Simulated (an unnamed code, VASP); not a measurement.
# SnH2: VASP beside the unnamed code

```
Sn H
1.0
    -1.95232    1.95127    3.04147
     1.95232   -1.95127    3.04147
     1.95232    1.95127   -3.04147
Sn H
1 2
Cartesian
  0.0000 0.0000 3.0415
  1.9523 0.0000 0.0000
  0.0000 1.9513 0.0000
```

Alike in both runs: functional PBE; k mesh 5 × 5 × 5; occupations gaussian, width 0.15 eV; no spin polarisation.

The unnamed code relaxed the structure, and its values are those at the end. VASP's run is a single point on that final structure, the one shown.

|  | VASP | unnamed code |
| --- | --- | --- |
| version | VASP 6.6.1 | unnamed code |
| potentials or method | VASP PAW PBE potentials, release 64 (Sn_d, H), cutoff 500 eV | scalar-relativistic, plane waves, PAW |
| valence electrons in the cell | 16 | 16 |

|  | VASP | unnamed code | unnamed code less VASP |
| --- | --- | --- | --- |
| gap on the k mesh at the Fermi level (eV) | none | none | - |
| pressure (GPa) | 0.2 | 0.4 | +0.12 |

A gap of «none» marks a metal or a gap that the smearing closes.

The k mesh is coarse, so the values compare programs but aren't converged.

Run times:

|  | VASP | unnamed code |
| --- | --- | --- |
| wall time | not given | 11 s |
| run on | 1 core | 1 thread |
| processor | Intel Xeon 8259CL | Arm Neoverse V1 |
| launch command | `mpirun -np 1 vasp_std > vasp.out` | `dft run input.yaml --threads 1 --pin off --max-ram 2560MiB --backend cpu --events-out ev --progress --plain --runs-dir out` |

Each time is that of a single run on a host shared with other jobs, which can slow it. The unnamed code's time covers its whole relaxation, of 9 steps. The unnamed code was a development build.
